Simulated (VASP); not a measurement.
## Fe: relaxation of cell and atoms with PBEsol

Crystal: Fe.

```xyz
1
Lattice="-1.4430 1.4430 1.4430 1.4430 -1.4430 1.4430 1.4430 1.4430 -1.4430" Properties=species:S:1:pos:R:3 pbc="T T T"
Fe    0.0000    0.0000    0.0000
```

- Program: VASP 6.6.1
- Task: relaxation of cell and atoms
- Functional: PBEsol
- Potentials or basis: VASP PAW PBE potentials, release 64 (Fe)
- Cutoff: 600 eV
- k mesh: 12 × 12 × 12
- Occupations: methfessel-paxton, width 0.05 eV
- Spin: collinear spin, ferromagnetic start
- Starting moments: [3.5] μB
- Dipole correction: no
- Further INCAR settings: ALGO = Normal; EDIFF = 1e-07; IBRION = 2; EDIFFG = -0.01; NSW = 60; ISIF = 3

```
Relaxed volume                                        : 10.79 Å³/atom
Relaxed cell                                          : a = 2.411 Å, b = 2.411 Å, c = 2.411 Å, α = 109.47°, β = 109.47°, γ = 109.47°
Space group after relaxing (to 0.1 Å)                 : Im-3m (No. 229)
Energy gained by relaxing                             : 73.3 meV/atom
Ionic steps                                           : 4
Pressure after relaxing                               : 0.0 GPa
Net moment                                            : 2.07 μB per cell
Site moments                                          : Fe +2.06 μB
Valence electrons inside the program's atomic spheres : Fe 7.38
```

Step by step:
| step | energy change (eV) | largest force (eV/Å) | pressure (GPa) | volume (Å³) |
| --- | --- | --- | --- | --- |
| 1 | 0.0000 | 0.0000 | -16.90 | 12.02 |
| 2 | -0.0179 | 0.0000 | 22.22 | 9.95 |
| 3 | -0.0733 | 0.0000 | -0.62 | 10.82 |
| 4 | -0.0733 | 0.0000 | -0.04 | 10.79 |

Final structure:
```
Fe
1.0
    -1.39206    1.39206    1.39206
     1.39206   -1.39206    1.39206
     1.39206    1.39206   -1.39206
Fe
1
Direct
  0.00000 0.00000 0.00000
```

Levels at points of the mesh, in eV from the Fermi level:
Spin up:
| k point | band 2 | band 3 | band 4 | band 5 | band 6 | band 7 | band 8 | band 9 |
| --- | --- | --- | --- | --- | --- | --- | --- | --- |
| (0.00, 0.00, 0.00) | -2.38 | -2.38 | -2.38 | -1.02 | -1.02 | 25.48 | 25.48 | 25.48 |
| (0.50, 0.00, 0.00) | -3.56 | -0.96 | -0.81 | 0.46 | 0.55 | 7.83 | 18.76 | 21.00 |
| (0.50, 0.50, 0.50) | -5.13 | 0.25 | 0.25 | 0.25 | 10.25 | 10.25 | 10.25 | 16.19 |
Spin down:
| k point | band 1 | band 2 | band 3 | band 4 | band 5 | band 6 | band 7 |
| --- | --- | --- | --- | --- | --- | --- | --- |
| (0.00, 0.00, 0.00) | -8.53 | -0.58 | -0.58 | -0.58 | 1.54 | 1.54 | 25.39 |
| (0.50, 0.00, 0.00) | -3.97 | -1.95 | 0.68 | 1.41 | 1.81 | 2.64 | 9.17 |
| (0.50, 0.50, 0.50) | -3.43 | -3.43 | 2.31 | 2.31 | 2.31 | 10.60 | 10.60 |

It took 46 s on 1 thread of AMD EPYC 7R13 Processor (Zen 3), on a shared host, peak memory 0.12 GiB.

Caveat: the PAW data sets were made with another functional, which shifts forces and pressure a little.
